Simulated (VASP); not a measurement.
Here is a VASP 6.6.1 calculation.

File INCAR:

```
PREC     = Accurate       # precision mode
ENCUT    = 600            # plane-wave cutoff, eV
EDIFF    = 1E-6           # SCF threshold, eV
ISMEAR   = -1             # smearing method
SIGMA    = 0.05           # smearing width, eV
LREAL    = F              # projectors in reciprocal space
LASPH    = T              # aspherical terms in the spheres
NELM     = 120            # most SCF steps
ALGO     = Normal         # electronic algorithm
ISIF     = 2              # what is computed and relaxed
LWAVE    = F              # write WAVECAR
LCHARG   = F              # write CHGCAR
NBANDS   = 18             # bands
GGA_COMPAT= F
```

Contents of KPOINTS:

```
regular mesh
0
Gamma
  8 8 8
```

POSCAR

```
BiO
1.0
    1.9728695734      1.1390367793      3.0801298838
   -1.9728695734      1.1390367793      3.0801298838
    0.0000000000     -2.2780735586      3.0801298838
Bi O
1 1
Direct
    0.0072720000      0.0072720000      0.0072720000
    0.2677280000      0.2677280000      0.2677280000
```

Potentials or basis: VASP PAW LDA potentials, release 64 (Bi_d, O).

Run with:

```sh
$ cat potpaw_LDA.64/Bi_d/POTCAR potpaw_LDA.64/O/POTCAR > POTCAR
$ mpirun -np 1 vasp_std > vasp.out
```

Task: Estimate the pressure.

Result: -1.7 GPa.

Task: What does it give for the largest force?

Result: 0.025 eV/Å.

Forces in eV/Å, atoms in the order of the input:
```
Bi   0.000  0.000  0.025
O    0.000  0.000 -0.025
```

Caveat: an odd number of electrons without spin polarisation forces a metal; a magnetic or distorted state may lie lower.

Cost: the LDA single point behind this (2 atoms in its input) needed 61 s (wall time) on one MPI rank of Intel Xeon 8259CL. The host was shared with other jobs, which can slow a run.
